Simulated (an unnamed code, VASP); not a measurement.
# One calculation of Na3HSe, two programs

```
Na H Se
1.0
     4.55901    0.00000    0.00000
     0.00000    4.55901    0.00000
     0.00000    0.00000    4.55901
Na H Se
3 1 1
Direct
  0.00000 0.50000 0.50000
  0.50000 0.00000 0.50000
  0.50000 0.50000 0.00000
  0.50000 0.50000 0.50000
  0.00000 0.00000 0.00000
```

Alike in both runs: task relaxation of cell and atoms; functional PBE; k mesh 6 × 6 × 6; occupations gaussian, width 0.02 eV; no spin polarisation.

```csv
,VASP,unnamed code
version,VASP 6.6.1,unnamed code
potentials or method,"VASP PAW PBE potentials, release 64 (Na_pv, H, Se)","scalar-relativistic, plane waves, PAW"
plane-wave cutoff (eV),600,420
valence electrons in the cell,28,44
```

VASP gave:

- gap on the k mesh at the Fermi level, each at its own relaxed structure (eV): 2.77
- relaxed volume (Å³/atom): 18.88
- relaxed length of the cell vector where the two differ most in proportion (Å): 4.553

Problem. Which values does the unnamed code return?

Solution. gap on the k mesh at the Fermi level, each at its own relaxed structure (eV): 2.78; relaxed volume (Å³/atom): 18.84; relaxed length of the cell vector where the two differ most in proportion (Å): 4.550.

VASP's potentials hold 28 valence electrons a cell and the unnamed code's 44, so a difference there can come from the potentials and not from the codes.

Cost of the runs:

- unnamed code: 4.2 s of wall time on 2 threads of an Arm Neoverse V2, started by `dft run input.yaml --threads 2 --pin off --max-ram 5120MiB --backend cpu --events-out ev --progress --plain --runs-dir out`.

Each run was timed once on a shared host, so it is rough. The unnamed code's time covers its whole relaxation, of 3 steps. The unnamed code was a development build. These times show the scale of the cost.
